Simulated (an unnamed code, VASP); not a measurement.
Two plane-wave programs on IrO2

```
Ir O
1.0
     4.47149    0.00000    0.00000
     0.00000    4.47149    0.00000
     0.00000    0.00000    3.15357
Ir O
2 4
Direct
  0.00000 0.00000 0.00000
  0.50000 0.50000 0.50000
  0.30878 0.30878 0.00000
  0.19122 0.80878 0.50000
  0.69122 0.69122 0.00000
  0.80878 0.19122 0.50000
```

Alike in both runs: functional PBEsol; k mesh 8 × 8 × 12; occupations gaussian, width 0.1 eV; no spin polarisation.

The unnamed code relaxed the structure, and its values are those at the end. VASP's run is a single point on that final structure, the one shown.

```csv
,VASP,unnamed code
version,VASP 6.6.1,unnamed code
potentials or method,"VASP PAW PBE potentials, release 64 (Ir_sv_GW, O)","scalar-relativistic, plane waves, PAW"
plane-wave cutoff (eV),700,420
valence electrons in the cell,58,58
```

The unnamed code gave:

* gap on the k mesh at the Fermi level (eV): none
* pressure (GPa): 0.0
* rms of the force components (eV/Å): 0.000

Problem. Estimate VASP's values.

Solution. gap on the k mesh at the Fermi level (eV): none; pressure (GPa): -0.3; rms of the force components (eV/Å): 0.004.

VASP's potentials were made for PBE, not for PBEsol. A gap of «none» marks a metal or a gap that the smearing closes.

Spin-orbit coupling is off throughout.

Cost of the runs:

- unnamed code: 20 s of wall time on 2 threads of an Intel Xeon 6975P-C (Granite Rapids), started by `dft run input.yaml --threads 2 --pin off --max-ram 5120MiB --backend cpu --events-out ev --progress --plain --runs-dir out`.

Each time is that of a single run on a host shared with other jobs, which can slow it. The unnamed code's time covers its whole relaxation, of 7 steps. The unnamed code was a development build.
